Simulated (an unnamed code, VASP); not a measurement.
**Two plane-wave programs on ZrPdSe4**

```
CELL_PARAMETERS angstrom
6.08133 0.00000 0.00000
-3.04067 5.26659 0.00000
0.00000 0.00000 4.71683
ATOMIC_POSITIONS crystal
Zr 0.33333 0.66667 0.00000
Pd 0.00000 0.00000 0.00000
Se 0.66667 0.33333 0.00000
Se 0.50301 0.00603 0.50000
Se 0.99397 0.49699 0.50000
Se 0.50301 0.49699 0.50000
```

Change from the starting cell: species swapped into the TmAlCo4 type (P-6m2, No. 187).

Alike in both runs: task relaxation of cell and atoms; functional PBE; k mesh 3 × 3 × 4; occupations gaussian, width 0.1 eV; no spin polarisation.

|  | VASP | unnamed code |
| --- | --- | --- |
| version | VASP 6.6.1 | unnamed code |
| potentials or method | VASP PAW PBE potentials, release 64 (Zr_sv, Pd, Se) | scalar-relativistic, plane waves, PAW |
| plane-wave cutoff (eV) | 600 | 420 |
| valence electrons in the cell | 46 | 94 |

The unnamed code gave:

```
gap on the k mesh at the Fermi level, each at its own relaxed structure (eV)  : none
relaxed volume (Å³/atom)                                                      : 22.01
relaxed length of the cell vector where the two differ most in proportion (Å) : 5.569
```

Q: Which values does VASP return?

A: gap on the k mesh at the Fermi level, each at its own relaxed structure (eV): none; relaxed volume (Å³/atom): 22.00; relaxed length of the cell vector where the two differ most in proportion (Å): 5.569.

A gap of «none» marks a metal or a gap that the smearing closes. VASP's potentials hold 46 valence electrons a cell and the unnamed code's 94, so a difference there can come from the potentials and not from the codes.

The k mesh is coarse, so the values compare programs but aren't converged.

Run times:

|  | VASP | unnamed code |
| --- | --- | --- |
| wall time | not given | 52 s |
| run on | 1 core | 1 thread |
| processor | Intel Xeon 6975P-C (Granite Rapids) | Arm Neoverse V1 |
| launch command | `mpirun -np 1 vasp_std > vasp.out` | `dft run input.yaml --threads 1 --pin off --max-ram 2560MiB --backend cpu --events-out ev --progress --plain --runs-dir out` |

Each time is that of a single run on a host shared with other jobs, which can slow it. The unnamed code's time covers its whole relaxation, of 6 steps. The unnamed code was a development build.
